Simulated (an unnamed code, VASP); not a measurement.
**One calculation of As, two programs**

File INCAR:

```
SYSTEM = As
PREC = Accurate ; ENCUT = 510
EDIFF = 1E-6 ; ISMEAR = -1
SIGMA = 0.05 ; LREAL = .False.
LASPH = .True. ; NELM = 120
ALGO = Normal ; ISIF = 2
LWAVE = .False. ; LCHARG = .False.
GGA = PS ; NBANDS = 22
GGA_COMPAT = .False.
```

KPOINTS

```
Automatic mesh
0
Gamma
  10 10 10
  0 0 0
```

The input POSCAR:

```
As
1.0
    1.8807968987      1.0858785957      3.5140619945
   -1.8807968987      1.0858785957      3.5140619945
    0.0000000000     -2.1717571915      3.5140619945
As
2
Direct
    0.6753600000      0.8553600000      0.8553600000
    0.3246400000      0.1446400000      0.1446400000
```

Input for the unnamed code:

```yaml
crystal:
  lattice:
    - [1.8807968987, 1.0858785957, 3.5140619945]
    - [-1.8807968987, 1.0858785957, 3.5140619945]
    - [0.0, -2.1717571915, 3.5140619945]
  atoms:
    - { symbol: As, position: [0.67536, 0.85536, 0.85536] }
    - { symbol: As, position: [0.32464, 0.14464, 0.14464] }
kpoints:
  mp_grid: { grid: [10, 10, 10] }
scf:
  occupations: { method: fermi_dirac, width: 0.05 }
hamiltonian:
  xc: pbesol
  pseudopotentials: { kind: paw }
output:
  forces: true
  stress: true
  eigenvalues: true
  populations: true
```

Change from the starting cell: shortest bond scaled by 0.64, PAW files.

Alike in both runs: task single point; functional PBEsol; k mesh 10 × 10 × 10; occupations fermi-dirac, width 0.05 eV; no spin polarisation.

|  | VASP | unnamed code |
| --- | --- | --- |
| version | VASP 6.6.1 | unnamed code |
| potentials or method | VASP PAW PBE potentials, release 64 (As_d) | PAW with the unnamed code's default frozen-core files, scalar-relativistic |
| plane-wave cutoff (eV) | 510 | 420 |
| valence electrons in the cell | 30 | 30 |

```csv
,VASP,unnamed code,unnamed code less VASP
pressure (GPa),85.6,86.2,+0.60
"traceless stress, the component that is largest in VASP (GPa)",-87.95,-88.67,-0.715
rms of the force components (eV/Å),22.981,23.190,+0.2087
```

VASP's potentials were made for PBE, not for PBEsol. Atom by atom the forces differ by 0.209 eV/Å (rms over components). Both programs put the cell under a high pressure, so it lies far from rest at this level.

Noted on VASP's run: the cell as given lies far from equilibrium.

Time and hardware:

- unnamed code: 16 s of wall time on 1 thread of an Arm Neoverse V1, started by `dft run input.yaml --threads 1 --pin off --max-ram 2048MiB --backend cpu --events-out ev --progress --plain --runs-dir out`.

Each time is that of a single run on a host shared with other jobs, which can slow it. A time includes anything else that the run computed. The unnamed code was a development build. These times show the scale of the cost.
